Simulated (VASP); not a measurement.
# YN: single point with PBE

The system is YN.

```xyz
2
Lattice="0.0000 2.4500 2.4500 2.4500 0.0000 2.4500 2.4500 2.4500 0.0000" Properties=species:S:1:pos:R:3 pbc="T T T"
Y     0.0373   -0.0098    0.0920
N     2.4814    2.4806    2.4339
```

```
Program                : VASP 6.6.1
Task                   : single point
Functional             : PBE
Potentials or basis    : VASP PAW PBE potentials, release 64 (Y_sv, N)
Cutoff                 : 600 eV
k mesh                 : 1 × 1 × 1
Occupations            : fermi-dirac, width 0.1 eV
Spin                   : collinear spin, ferromagnetic start
Starting moments       : [1.0, 0.0] μB
Dipole correction      : no
Further INCAR settings : ALGO = Normal; EDIFF = 1e-06; NBANDS = 19
```

| Property | Result |
| --- | --- |
| Pressure | 54.9 GPa |
| Largest force | 15.795 eV/Å |
| Band gap on the k mesh | 0.74 eV |
| Net moment | 0.00 μB per cell |
| Valence electrons inside the program's atomic spheres | Y 9.57; N 3.90 |

Forces in eV/Å, atoms in the order of the input:
```
Y     0.884  -5.826  14.655
N    -0.884   5.826 -14.655
```

Stress tensor (GPa, compression positive):
```
 52.26  -0.55   1.70
 -0.55  53.15 -11.63
  1.70 -11.63  59.21
```

Levels at points of the mesh, in eV from the valence-band top:
Spin up:
```csv
k point,band 4,band 5,band 6,band 7,band 8,band 9,band 10,band 11,band 12,band 13
"(0.00, 0.00, 0.00)",-23.12,-13.18,-0.29,-0.25,0.00,0.74,0.99,1.02,2.70,2.94
```
Spin down:
```
           k point  band 4  band 5  band 6  band 7  band 8  band 9  band 10  band 11  band 12  band 13
(0.00, 0.00, 0.00)  -23.12  -13.18   -0.29   -0.25    0.00    0.74     0.99     1.02     2.70     2.94
```

Wall time 120 s on 1 thread of Intel Xeon 8259CL, with other jobs on the host, peak memory 0.18 GiB.

Caveat: the k points lie up to 2.22 Å⁻¹ apart; forces of over 1 eV/Å act on the atoms, so gaps and moduli don't describe the material at rest. A hybrid or GW would open this gap; PBE tends to underestimate it.
